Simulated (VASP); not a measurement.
# BaZrO3 (Pm-3m) in VASP: further runs

The runs below take BaZrO3 through single point, with r2SCAN, LDA, revPBE+D3(BJ), PBE0.

All numbers are computed with VASP 6.6.1; they aren't measurements. Logs are shortened: lines on timing, memory, paths and dates and some standing lists are left out, and cuts for length are marked.

### 1 The cell of the first run

Symmetry: Pm-3m, No. 221, cubic system. The conventional cell has a = 4.219 Å, b = 4.219 Å, c = 4.219 Å, α = 90.00°, β = 90.00°, γ = 90.00°. Ba (site symmetry m-3m) has 12 O at 2.98 Å and 8 Zr at 3.65 Å within 3.9 Å. Zr (site symmetry m-3m) has 6 O at 2.11 Å within 2.8 Å. Within 2.8 Å of O (site symmetry 4/mmm) lie 2 Zr at 2.11 Å.

### 2 Single point, r2SCAN

File POSCAR:

```
BaZrO3
1.0
    4.2190980275      0.0000000000      0.0000000000
    0.0000000000      4.2190980275      0.0000000000
    0.0000000000      0.0000000000      4.2190980275
Ba Zr O
1 1 3
Direct
    0.0000000000      0.0000000000      0.0000000000
    0.5000000000      0.5000000000      0.5000000000
    0.5000000000      0.5000000000      0.0000000000
    0.5000000000      0.0000000000      0.5000000000
    0.0000000000      0.5000000000      0.5000000000
```

File INCAR.step1:

```
ALGO = Normal
EDIFF = 1E-5
ENCUT = 1480
GGA = PE
GGA_COMPAT = F
ISMEAR = -1
LASPH = T
LCHARG = F
LREAL = F
LWAVE = T
NBANDS = 28
NELM = 120
PREC = Accurate
SIGMA = 0.05
```

File INCAR.step2:

```
ALGO = Normal
EDIFF = 1E-6
ENCUT = 1480
GGA_COMPAT = F
ISIF = 2
ISMEAR = -1
ISTART = 1
LASPH = T
LCHARG = F
LMIXTAU = T
LREAL = F
LWAVE = F
METAGGA = R2SCAN
NBANDS = 28
NELM = 120
PREC = Accurate
SIGMA = 0.05
```

File KPOINTS:

```
k-points
0
Gamma
  6 6 6
```

Potentials or basis: VASP PAW PBE potentials, release 64 (Ba_sv, Zr_sv, O_h).

Command:

```sh
$ cat potpaw_PBE.64/Ba_sv/POTCAR potpaw_PBE.64/Zr_sv/POTCAR potpaw_PBE.64/O_h/POTCAR > POTCAR
$ cp INCAR.step1 INCAR
$ mpirun -np 1 vasp_std > vasp.out
$ cp INCAR.step2 INCAR
$ mpirun -np 1 vasp_std > vasp.out
```

OUTCAR:

```text
EDIFF = 1E-6
   ENCUT = 1480
   ISIF = 2
   ISMEAR = -1
   ISTART = 1
   LASPH = T
   LREAL = F
   METAGGA = R2SCAN
   NELM = 120
   PREC = Accurate

 ion  position               nearest neighbor table
   1  0.000  0.000  0.000-   3 2.98   4 2.98   5 2.98   4 2.98   5 2.98   3 2.98   5 2.98   5 2.98
                             3 2.98   4 2.98   4 2.98   3 2.98   2 3.65   2 3.65   2 3.65   2 3.65
   2  0.500  0.500  0.500-   3 2.11   4 2.11   5 2.11   3 2.11   4 2.11   5 2.11   1 3.65   1 3.65
                             1 3.65   1 3.65   1 3.65   1 3.65   1 3.65   1 3.65
   3  0.500  0.500  0.000-   2 2.11   2 2.11   1 2.98   1 2.98   1 2.98   1 2.98
   4  0.500  0.000  0.500-   2 2.11   2 2.11   1 2.98   1 2.98   1 2.98   1 2.98
   5  0.000  0.500  0.500-   2 2.11   2 2.11   1 2.98   1 2.98   1 2.98   1 2.98

  LATTYP: Found a simple cubic cell.
 ALAT       =     4.2190980275

  Lattice vectors:

 A1 = (   4.2190980275,   0.0000000000,   0.0000000000)
 A2 = (   0.0000000000,   4.2190980275,   0.0000000000)
 A3 = (   0.0000000000,   0.0000000000,   4.2190980275)

Analysis of symmetry for initial positions (statically):
=====================================================================
 Subroutine PRICEL returns:
 Original cell was already a primitive cell.

 Routine SETGRP: Setting up the symmetry group for a
 simple cubic supercell.

 Subroutine GETGRP returns: Found 48 space group operations
 (whereof 48 operations were pure point group operations)
 out of a pool of 48 trial point group operations.

The static configuration has the point symmetry O_h .

Analysis of symmetry for dynamics (positions and initial velocities):
=====================================================================
 Subroutine PRICEL returns:
 Original cell was already a primitive cell.

 Routine SETGRP: Setting up the symmetry group for a
 simple cubic supercell.

 Subroutine GETGRP returns: Found 48 space group operations
 (whereof 48 operations were pure point group operations)
 out of a pool of 48 trial point group operations.

The dynamic configuration has the point symmetry O_h .

 Subroutine INISYM returns: Found 48 space group operations
 (whereof 48 operations are pure point group operations),
[... 92 lines left out ...]
   LNONCOLLINEAR =      F non collinear calculations
   LSORBIT =      F    spin-orbit coupling
   LASPH  =      T    aspherical Exc in radial PAW
   ENCUT  = 1480.0 eV 108.78 Ry   10.43 a.u.  13.23 13.23 13.23*2*pi/ulx,y,z
   NELM   =    120;   NELMIN=  2; NELMDL=  0     # of ELM steps
   EDIFF  = 0.1E-05   stopping-criterion for ELM
   LREAL  =      F    real-space projection
   EDIFFG = 0.1E-04   stopping-criterion for IOM
   NSW    =      0    number of steps for IOM
   IBRION =     -1    ionic relax: 0-MD 1-quasi-New 2-CG
   NFREE  =      0    steps in history (QN), initial steepest desc. (CG)
   ISIF   =      2    stress and relaxation
   ISYM   =      2    0-nonsym 1-usesym 2-fastsym
   POTIM  = 0.5000    time-step for ionic-motion
   TEBEG  =    0.0;   TEEND  =   0.0 temperature during run
   PSTRESS=    0.0 pullay stress
   NELECT =      40.0000    total number of electrons
   NUPDOWN=      -1.0000    fix difference up-down
   EMIN   =  10.00;   EMAX   =-10.00  energy-range for DOS
   EFERMI =   0.00;   METHOD = LEGACY
   ISMEAR =    -1;   SIGMA  =   0.05  broadening in eV -4-tet -1-fermi 0-gaus
   EFERMI_NEDOS =   21; number of points for ismear=-14 and -15
   IALGO  =     38    algorithm
   IMIX   =      4    mixing-type and parameters
     AMIX     =   0.40;   BMIX     =  1.00
     AMIX_MAG =   1.60;   BMIX_MAG =  1.00
  volume/ion in A,a.u.               =      15.02       101.36
  Fermi-wavevector in a.u.,A,eV,Ry     =   1.327013  2.507691 23.959367  1.760964
  Thomas-Fermi vector in A             =   2.456357
   LORBIT       =      0    0 simple, 1 ext, 2 COOP (PROOUT), +10 PAW based schemes
   METAGGA = R2SCAN    functional components
   LHFCALC =     F    Hartree Fock is set to
   AEXX    =    0.0000 exact exchange contribution
   IVDW    =     0    specifies the selected vdW correction
   LEPSILON=     F    determine dielectric tensor
   LRPA    =     F    only Hartree local field effects (RPA)
 non-spin polarized calculation
  energy-cutoff  :     1480.00
  volume of cell :       75.10
 maximum number of plane-waves:      9808
 NGX is ok and might be reduce to    54
   NGX = 27   NGY = 27   NGZ = 27

 number of electron      39.9999996 magnetization

 Free energy of the ion-electron system (eV)
  ---------------------------------------------------
  ext. energy  EPLUGINS =         0.00000000
  ---------------------------------------------------
  free energy    TOTEN  =       -85.14333337 eV

  energy without entropy =      -85.14333337  energy(sigma->0) =      -85.14333337

 E-fermi :   4.7461     XC(G=0): -11.2865

 val. band max:        3.6447558806   @ k =   0.5000   0.5000   0.5000
 cond. band min:       7.3100432548   @ k =   0.0000   0.0000   0.0000
 fundamental gap:      3.6652873742
 Fermi energy:         4.7460792426

 k-point     1 :       0.0000    0.0000    0.0000
  band No.  band energies     occupation
      1     -44.9897      2.00000
      2     -22.4106      2.00000
      3     -22.4054      2.00000
      4     -22.4054      2.00000
      5     -22.4054      2.00000
      6     -13.6583      2.00000
[... 609 lines left out ...]
     27      13.2643      0.00000
     28      13.2643      0.00000

------------------------ aborting loop because EDIFF is reached ----------------------------------------

  FORCE on cell =-STRESS in cart. coord.  units (eV):
  Direction    XX          YY          ZZ          XY          YZ          ZX
  --------------------------------------------------------------------------------------
  -------------------------------------------------------------------------------------
  Total       -0.3440143     -0.3440143     -0.3440143     -0.0000000      0.0000000      0.0000000
  in kB       -7.3388529     -7.3388529     -7.3388529     -0.0000000      0.0000000      0.0000000
  external PRESSURE =      -7.3388529 kB  Pullay stress =       0.0000000 kB

 VOLUME and BASIS-vectors are now :
 -----------------------------------------------------------------------------
  energy-cutoff  :     1480.00
  volume of cell :       75.10
      direct lattice vectors                 reciprocal lattice vectors
     4.219098028  0.000000000  0.000000000     0.237017484  0.000000000  0.000000000
     0.000000000  4.219098028  0.000000000     0.000000000  0.237017484  0.000000000
     0.000000000  0.000000000  4.219098028     0.000000000  0.000000000  0.237017484

 POSITION                                       TOTAL-FORCE (eV/Angst)
 -----------------------------------------------------------------------------------
      0.00000      0.00000      0.00000         0.000000      0.000000      0.000000
      2.10955      2.10955      2.10955         0.000000      0.000000      0.000000
      2.10955      2.10955      0.00000         0.000000      0.000000      0.000000
      2.10955      0.00000      2.10955         0.000000      0.000000      0.000000
      0.00000      2.10955      2.10955         0.000000      0.000000      0.000000
 -----------------------------------------------------------------------------------
    total drift:                                0.000000      0.000000      0.000000

  FREE ENERGIE OF THE ION-ELECTRON SYSTEM (eV)
  ---------------------------------------------------
  free  energy   TOTEN  =       -85.1433333658 eV

  energy  without entropy=      -85.1433333657  energy(sigma->0) =      -85.14333337
```

Wall time 9 min (1 thread of AMD EPYC 9R45 (Zen 5), shared host); peak memory 0.55 GiB.

What came out:

- Free energy: -85.1433 eV
- Pressure: -0.7 GPa
- Band gap on the k mesh: 3.67 eV (least direct gap 3.92 eV)

Levels at points of the mesh, in eV from the valence-band top:
```csv
k point,band 16,band 17,band 18,band 19,band 20,band 21,band 22,band 23,band 24,band 25
"(0.00, 0.00, 0.00)",-0.98,-0.98,-0.26,-0.26,-0.26,3.67,3.67,3.67,5.15,5.15
"(0.50, 0.00, 0.00)",-1.70,-1.70,-1.63,-0.50,-0.50,4.09,6.10,6.10,6.90,7.20
"(0.50, 0.50, 0.00)",-2.32,-0.94,-0.94,-0.86,-0.07,6.07,6.07,6.88,7.02,8.15
"(0.50, 0.50, 0.50)",-2.54,-2.54,0.00,0.00,0.00,6.55,6.55,6.55,7.37,7.37
```

Caveat: the PAW data sets were made with another functional, which shifts forces and pressure a little; spin-orbit coupling is left out, which moves the levels of the heavy elements. A k mesh can miss the band edges.

### 3 Single point, LDA

This run uses another cell than the first one, of 14.43 Å³/atom.

File INCAR:

```
ALGO = Normal
EDIFF = 1E-6
ENCUT = 1340
GGA = CA
GGA_COMPAT = False
ISIF = 2
ISMEAR = -1
LASPH = True
LCHARG = True
LELF = True
LREAL = False
LVHAR = True
LWAVE = False
NBANDS = 28
NELM = 120
PREC = Accurate
SIGMA = 0.05
```

KPOINTS is that of step 2.

Edit POSCAR of step 2 so:

```diff
@@ -2,5 +2,5 @@
 1.0
-    4.2190980275      0.0000000000      0.0000000000
-    0.0000000000      4.2190980275      0.0000000000
-    0.0000000000      0.0000000000      4.2190980275
+    4.1632093537      0.0000000000      0.0000000000
+    0.0000000000      4.1632093537      0.0000000000
+    0.0000000000      0.0000000000      4.1632093537
 Ba Zr O
```

Potentials or basis: VASP PAW LDA potentials, release 64 (Ba_sv, Zr_sv, O_h).

Command:

```sh
$ cat potpaw_LDA.64/Ba_sv/POTCAR potpaw_LDA.64/Zr_sv/POTCAR potpaw_LDA.64/O_h/POTCAR > POTCAR
$ mpirun -np 1 vasp_std > vasp.out
```

Run time: 2.4 min. Hardware: 1 thread of Intel Xeon Platinum 8259CL at 2.50GHz (Skylake/Cascade Lake), shared host; peak memory 0.41 GiB.

It converged, with:

- Free energy: -45.7675 eV
- Pressure: -0.7 GPa
- Band gap on the k mesh: 3.12 eV (least direct gap 3.31 eV)

Levels at points of the mesh, in eV from the valence-band top:
```csv
k point,band 18,band 19,band 20,band 21,band 22,band 23
"(0.00, 0.00, 0.00)",-0.19,-0.19,-0.19,3.12,3.12,3.12
"(0.50, 0.00, 0.00)",-1.78,-0.41,-0.41,3.59,5.79,5.79
"(0.50, 0.50, 0.00)",-0.93,-0.73,-0.08,5.76,5.76,6.51
"(0.50, 0.50, 0.50)",0.00,0.00,0.00,5.99,5.99,5.99
```

Caveat: spin-orbit coupling is left out, which moves the levels of the heavy elements. A k mesh can miss the band edges.

### 4 Single point, revPBE+D3(BJ)

This run uses another cell than the first one, of 14.88 Å³/atom.

File INCAR:

```
SYSTEM = BaZrO3
PREC     = Accurate       ! precision mode
ENCUT    = 1340           ! plane-wave cutoff, eV
EDIFF    = 1E-6           ! SCF threshold, eV
ISMEAR   = -1             ! smearing method
SIGMA    = 0.05           ! smearing width, eV
LREAL    = .False.        ! projectors in reciprocal space
LASPH    = .True.         ! aspherical terms in the spheres
NELM     = 120            ! most SCF steps
ALGO     = Normal         ! electronic algorithm
ISIF     = 2              ! what is computed and relaxed
LWAVE    = .False.        ! write WAVECAR
LCHARG   = .True.         ! write CHGCAR
GGA      = RE             ! functional
IVDW     = 12             ! dispersion correction
LELF     = .True.         ! ELF
LVHAR    = .True.       
NBANDS   = 28             ! bands
GGA_COMPAT= .False.
```

File KPOINTS:

```
regular mesh
0
Gamma
  6 6 6
  0 0 0
```

Edit POSCAR of step 3 so:

```diff
@@ -2,5 +2,5 @@
 1.0
-    4.1632093537      0.0000000000      0.0000000000
-    0.0000000000      4.1632093537      0.0000000000
-    0.0000000000      0.0000000000      4.1632093537
+    4.2054942143      0.0000000000      0.0000000000
+    0.0000000000      4.2054942143      0.0000000000
+    0.0000000000      0.0000000000      4.2054942143
 Ba Zr O
```

Potentials or basis: VASP PAW PBE potentials, release 64 (Ba_sv, Zr_sv, O_h).

Command:

```sh
$ cat potpaw_PBE.64/Ba_sv/POTCAR potpaw_PBE.64/Zr_sv/POTCAR potpaw_PBE.64/O_h/POTCAR > POTCAR
$ mpirun -np 1 vasp_std > vasp.out
```

Wall time 2.6 min (1 thread of Intel Xeon Platinum 8259CL at 2.50GHz (Skylake/Cascade Lake), shared host); peak memory 0.46 GiB.

The run converged. Its results:

| Item | Value |
| --- | --- |
| Free energy | -42.1845 eV |
| Pressure | 0.9 GPa |
| Band gap on the k mesh | 3.21 eV (least direct gap 3.44 eV) |
| Dispersion energy per atom | -0.443 eV |

Levels at points of the mesh, in eV from the valence-band top:
```
           k point  band 18  band 19  band 20  band 21  band 22  band 23
(0.00, 0.00, 0.00)    -0.23    -0.23    -0.23     3.21     3.21     3.21
(0.50, 0.00, 0.00)    -1.63    -0.46    -0.46     3.64     5.66     5.66
(0.50, 0.50, 0.00)    -0.93    -0.80    -0.08     5.63     5.63     6.43
(0.50, 0.50, 0.50)     0.00     0.00     0.00     5.98     5.98     5.98
```

Caveat: the PAW data sets were made with another functional, which shifts forces and pressure a little; spin-orbit coupling is left out, which moves the levels of the heavy elements.

### 5 Single point, r2SCAN

This run uses another cell than the first one, of 14.87 Å³/atom.

Edit POSCAR of step 4 so:

```diff
@@ -2,5 +2,5 @@
 1.0
-    4.2054942143      0.0000000000      0.0000000000
-    0.0000000000      4.2054942143      0.0000000000
-    0.0000000000      0.0000000000      4.2054942143
+    4.2051759333      0.0000000000      0.0000000000
+    0.0000000000      4.2051759333      0.0000000000
+    0.0000000000      0.0000000000      4.2051759333
 Ba Zr O
```

File INCAR.step1:

```
SYSTEM = BaZrO3
  PREC = Accurate
  ENCUT = 1480
  ISMEAR = -1
  SIGMA = 0.05
  LREAL = .FALSE.
  LASPH = .TRUE.
  NELM = 120
  NBANDS = 28
  GGA = PE
  ALGO = Normal
  EDIFF = 1E-5
  LWAVE = .TRUE.
  LCHARG = .FALSE.
  GGA_COMPAT = .FALSE.
```

File INCAR.step2:

```
SYSTEM = BaZrO3
  PREC = Accurate
  ENCUT = 1480
  EDIFF = 1E-6
  ISMEAR = -1
  SIGMA = 0.05
  LREAL = .FALSE.
  LASPH = .TRUE.
  NELM = 120
  ALGO = Normal
  ISIF = 2
  LWAVE = .FALSE.
  LCHARG = .TRUE.
  METAGGA = R2SCAN
  LMIXTAU = .TRUE.
  LELF = .TRUE.
  LVHAR = .TRUE.
  NBANDS = 28
  ISTART = 1
  GGA_COMPAT = .FALSE.
```

File KPOINTS:

```
Automatic mesh
0
G
  6 6 6
  0 0 0
```

Command:

```sh
$ cat potpaw_PBE.64/Ba_sv/POTCAR potpaw_PBE.64/Zr_sv/POTCAR potpaw_PBE.64/O_h/POTCAR > POTCAR
$ cp INCAR.step1 INCAR
$ mpirun -np 1 vasp_std > vasp.out
$ cp INCAR.step2 INCAR
$ mpirun -np 1 vasp_std > vasp.out
```

Run time: 15 min. Hardware: 1 thread of Intel Xeon Platinum 8259CL at 2.50GHz (Skylake/Cascade Lake), shared host; peak memory 0.57 GiB.

Results (log left out):

- Free energy: -85.1421 eV
- Pressure: 0.9 GPa
- Band gap on the k mesh: 3.69 eV (least direct gap 3.94 eV)

Levels at points of the mesh, in eV from the valence-band top:
```tsv
k point	band 17	band 18	band 19	band 20	band 21	band 22	band 23	band 24
(0.00, 0.00, 0.00)	-1.00	-0.25	-0.25	-0.25	3.69	3.69	3.69	5.16
(0.50, 0.00, 0.00)	-1.71	-1.66	-0.49	-0.49	4.12	6.17	6.17	6.94
(0.50, 0.50, 0.00)	-0.94	-0.94	-0.84	-0.07	6.14	6.14	6.94	7.09
(0.50, 0.50, 0.50)	-2.55	0.00	0.00	0.00	6.59	6.59	6.59	7.46
```

Caveat: the PAW data sets were made with another functional, which shifts forces and pressure a little; spin-orbit coupling is left out, which moves the levels of the heavy elements. r2SCAN opens gaps a little over a GGA but as a rule still falls short of measured ones.

### 6 Single point, PBE0

This run uses another cell than the first one, of 14.73 Å³/atom.

Edit POSCAR of step 5 so:

```diff
@@ -2,5 +2,5 @@
 1.0
-    4.2051759333      0.0000000000      0.0000000000
-    0.0000000000      4.2051759333      0.0000000000
-    0.0000000000      0.0000000000      4.2051759333
+    4.1913400000      0.0000000000      0.0000000000
+    0.0000000000      4.1913400000      0.0000000000
+    0.0000000000      0.0000000000      4.1913400000
 Ba Zr O
```

File INCAR.step1:

```
PREC     = Accurate       # precision mode
ENCUT    = 520            # plane-wave cutoff, eV
EDIFF    = 1E-5           # SCF threshold, eV
ISMEAR   = 0              # smearing method
SIGMA    = 0.01           # smearing width, eV
LREAL    = F              # projectors in reciprocal space
LASPH    = T              # aspherical terms in the spheres
NELM     = 100            # most SCF steps
ALGO     = Normal         # electronic algorithm
ISIF     = 2              # what is computed and relaxed
LWAVE    = T              # write WAVECAR
LCHARG   = F              # write CHGCAR
GGA      = PE             # functional
NBANDS   = 28             # bands
```

File INCAR.step2:

```
PREC     = Accurate       # precision mode
ENCUT    = 520            # plane-wave cutoff, eV
EDIFF    = 1E-6           # SCF threshold, eV
ISMEAR   = 0              # smearing method
SIGMA    = 0.01           # smearing width, eV
LREAL    = F              # projectors in reciprocal space
LASPH    = T              # aspherical terms in the spheres
NELM     = 100            # most SCF steps
ALGO     = Normal         # electronic algorithm
ISIF     = 2              # what is computed and relaxed
LWAVE    = F              # write WAVECAR
LCHARG   = F              # write CHGCAR
GGA      = PE             # functional
LHFCALC  = T              # exact exchange
AEXX     = 0.25           # exact-exchange fraction
PRECFOCK = Fast         
ISTART   = 1            
NBANDS   = 28             # bands
```

File KPOINTS:

```
Automatic mesh
0
Gamma
  4 4 4
```

Potentials or basis: VASP PAW PBE potentials, release 64 (Ba_sv, Zr_sv, O).

Command:

```sh
$ cat potpaw_PBE.64/Ba_sv/POTCAR potpaw_PBE.64/Zr_sv/POTCAR potpaw_PBE.64/O/POTCAR > POTCAR
$ cp INCAR.step1 INCAR
$ mpirun -np 1 vasp_std > vasp.out
$ cp INCAR.step2 INCAR
$ mpirun -np 1 vasp_std > vasp.out
```

It took 38 min on 1 thread of Oxide Virtual Turin-like, shared host; peak memory 0.17 GiB.

It converged, with:

```
Free energy            : -52.5711 eV
Pressure               : 1.1 GPa
Band gap on the k mesh : 5.44 eV (least direct gap 5.72 eV)
```

Levels at points of the mesh, in eV from the valence-band top:
| k point | band 16 | band 17 | band 18 | band 19 | band 20 | band 21 | band 22 | band 23 | band 24 | band 25 |
| --- | --- | --- | --- | --- | --- | --- | --- | --- | --- | --- |
| (0.00, 0.00, 0.00) | -1.07 | -1.07 | -0.29 | -0.29 | -0.29 | 5.44 | 5.44 | 5.44 | 6.89 | 6.89 |
| (0.50, 0.00, 0.00) | -1.83 | -1.83 | -1.77 | -0.57 | -0.57 | 5.93 | 8.19 | 8.19 | 8.80 | 9.07 |
| (0.50, 0.50, 0.00) | -2.54 | -1.00 | -1.00 | -0.97 | -0.08 | 8.15 | 8.15 | 8.90 | 8.95 | 10.30 |
| (0.50, 0.50, 0.50) | -2.70 | -2.70 | 0.00 | 0.00 | 0.00 | 8.30 | 8.30 | 8.30 | 9.65 | 9.65 |

Caveat: the PAW data sets were made with another functional, which shifts forces and pressure a little; spin-orbit coupling is left out, which moves the levels of the heavy elements.

### 7 Summary

| level | potentials or basis | cell | k mesh | cutoff (eV) | smearing | grid for exact exchange (PRECFOCK) | share of exact exchange | gap on the mesh (eV) | pressure (GPa) |
| --- | --- | --- | --- | --- | --- | --- | --- | --- | --- |
| r2SCAN | VASP PAW PBE potentials, release 64 (Ba_sv, Zr_sv, O_h) | a = 4.219 Å, 5 atoms | 6 × 6 × 6 | 1480 | fermi-dirac 0.05 eV | - | - | 3.67 | -0.7 |
| LDA | VASP PAW LDA potentials, release 64 (Ba_sv, Zr_sv, O_h) | a = 4.163 Å, 5 atoms | 6 × 6 × 6 | 1340 | fermi-dirac 0.05 eV | - | - | 3.12 | -0.7 |
| revPBE+D3(BJ) | VASP PAW PBE potentials, release 64 (Ba_sv, Zr_sv, O_h) | a = 4.205 Å, 5 atoms | 6 × 6 × 6 | 1340 | fermi-dirac 0.05 eV | - | - | 3.21 | 0.9 |
| r2SCAN | VASP PAW PBE potentials, release 64 (Ba_sv, Zr_sv, O_h) | a = 4.205 Å, 5 atoms | 6 × 6 × 6 | 1480 | fermi-dirac 0.05 eV | - | - | 3.69 | 0.9 |
| PBE0 | VASP PAW PBE potentials, release 64 (Ba_sv, Zr_sv, O) | a = 4.191 Å, 5 atoms | 4 × 4 × 4 | 520 | gaussian 0.01 eV | Fast | 0.25 | 5.44 | 1.1 |

Alike in all rows: task single point; no spin polarisation.

Caveats: spin-orbit coupling is left out, which moves the levels of the heavy elements; the PAW data sets were made with another functional, which shifts forces and pressure a little (at least some runs).

Total energies depend on the potentials used, so only differences within one code and one set of settings carry meaning.
